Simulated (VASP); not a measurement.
Runs of VASP 6.6.1 on Lu. The structure is that of space group Fm-3m (No. 225), or close to it. The cells are those of the table. This isn't the form of Lu at room conditions, which is hcp.

```csv
task,cell,gap on the mesh (eV),pressure (GPa)
single point,"a = 3.455 Å, angles 60.0°, 1 atom",none,0.2
single point,"a = 3.129 Å, angles 60.0°, 1 atom",none,21.0
single point,"a = 3.321 Å, angles 60.0°, 1 atom",none,5.5
single point,"a = 3.244 Å, angles 60.0°, 1 atom",none,(a)
relaxation of cell and atoms,"relaxed from a = 3.465 Å, angles 60.0°, 1 atom",none,0.1
```

Alike in all rows: level r2SCAN; potentials or basis VASP PAW PBE potentials, release 64 (Lu); no spin polarisation; k mesh 8 × 8 × 8; cutoff (eV) 660; smearing methfessel-paxton 0.05 eV.

**Question.** Fill in the values left out.

**Answer.** (a) 10.7.

Caveats: the PAW data sets were made with another functional, which shifts forces and pressure a little; spin-orbit coupling is left out, which moves the levels of the heavy elements; the cell stands under pressure (at least some runs).

A k mesh can miss the band edges, and the runs leave out spin-orbit coupling on Lu.

A gap of «none» marks levels without a gap at the run's occupations.

Wall-clock times: r2SCAN single point (4 runs), 61 s to 2.1 min each; r2SCAN cell relaxation, 7.9 min. They ran on one MPI rank of various Intel Xeon processors. Launch command: `mpirun -np 1 vasp_std > vasp.out`. This isn't a like-for-like benchmark. The hosts were shared with other jobs, which can slow a run.
